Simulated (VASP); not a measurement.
Runs of VASP 6.6.1 on BP. The structure is that of space group F-43m (No. 216), or close to it. The cells are those of the table. 

```tsv
task	cell	cutoff (eV)	smearing	gap on the mesh (eV)	pressure (GPa)
relaxation of the atoms	atoms relaxed from a = 3.203, b = 3.203, c = 3.222 Å, angles 59.8, 59.8, 60.4°, 2 atoms	450	gaussian 0.02 eV	1.09	0.9
single point	a = 3.204, b = 3.204, c = 3.224 Å, angles 59.8, 59.8, 60.4°, 2 atoms	500	gaussian 0.02 eV	(a)	0.6
single point	a = 3.203, b = 3.203, c = 3.222 Å, angles 59.8, 59.8, 60.4°, 2 atoms	500	gaussian 0.02 eV	1.09	0.8
single point	a = 3.203, b = 3.203, c = 3.222 Å, angles 59.8, 59.8, 60.4°, 2 atoms	500	gaussian 0.01 eV	1.09	0.8
single point	a = 3.201, b = 3.201, c = 3.219 Å, angles 59.8, 59.8, 60.4°, 2 atoms	500	gaussian 0.02 eV	1.10	1.2
```

Alike in all rows: level PBE; potentials or basis VASP PAW PBE potentials, release 64 (B, P); no spin polarisation; k mesh 8 × 8 × 8.

Estimate the missing entries.

(a) 1.08.

A k mesh can miss the band edges.

Wall times with 2 atoms in the input: PBE relaxation, 6.7 s on one MPI rank of Intel Xeon (Emerald Rapids); PBE single point (4 runs), 8.4 to 11 s each on one MPI rank of Intel Xeon 8481C. This isn't a like-for-like benchmark. The hosts were shared with other jobs, which can slow a run.
